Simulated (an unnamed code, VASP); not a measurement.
**Two plane-wave programs on BaPtPbSe3**

```
CELL_PARAMETERS angstrom
3.01859 -5.79729 0.00000
3.01859 5.79729 0.00000
0.00000 0.00000 5.87099
ATOMIC_POSITIONS crystal
Ba 0.00000 0.00000 0.00000
Pt 0.00000 0.00000 0.50000
Pb 0.50000 0.50000 0.50000
Se 0.72647 0.27353 0.00000
Se 0.27353 0.72647 0.00000
Se 0.50000 0.50000 0.00000
```

Alike in both runs: functional PBE; k mesh 2 × 2 × 3; occupations gaussian, width 0.15 eV; no spin polarisation.

The unnamed code relaxed the structure, and its values are those at the end. VASP's run is a single point on that final structure, the one shown.

```csv
,VASP,unnamed code
version,VASP 6.6.1,unnamed code
potentials or method,"VASP PAW PBE potentials, release 64 (Ba_sv, Pt, Pb_d, Se)","scalar-relativistic, plane waves, PAW"
plane-wave cutoff (eV),500,420
valence electrons in the cell,52,90
```

The unnamed code gave:

| Property | Result |
| --- | --- |
| gap on the k mesh at the Fermi level (eV) | none |
| pressure (GPa) | 0.4 |
| rms of the force components (eV/Å) | 0.011 |

Task: What did VASP give for the same quantities?

Result: gap on the k mesh at the Fermi level (eV): none; pressure (GPa): 0.9; rms of the force components (eV/Å): 0.024.

A gap of «none» marks a metal or a gap that the smearing closes. VASP's potentials hold 52 valence electrons a cell and the unnamed code's 90, so a difference there can come from the potentials and not from the codes.

The k mesh is coarse, so the values compare programs but aren't converged. Spin-orbit coupling is off throughout.

Cost of the runs:

|  | unnamed code | VASP |
| --- | --- | --- |
| wall time | 51 s | not given |
| run on | 1 thread | 1 core |
| processor | AMD EPYC 7R43 (Zen 3) | Intel Xeon 8259CL |
| launch command | `dft run input.yaml --threads 1 --pin off --max-ram 2560MiB --backend cpu --events-out ev --progress --plain --runs-dir out` | `mpirun -np 1 vasp_std > vasp.out` |

Each run was timed once on a host shared with other jobs, which can slow it. The unnamed code's time covers its whole relaxation, of 8 steps. The unnamed code was a development build. These times show the scale of the cost.
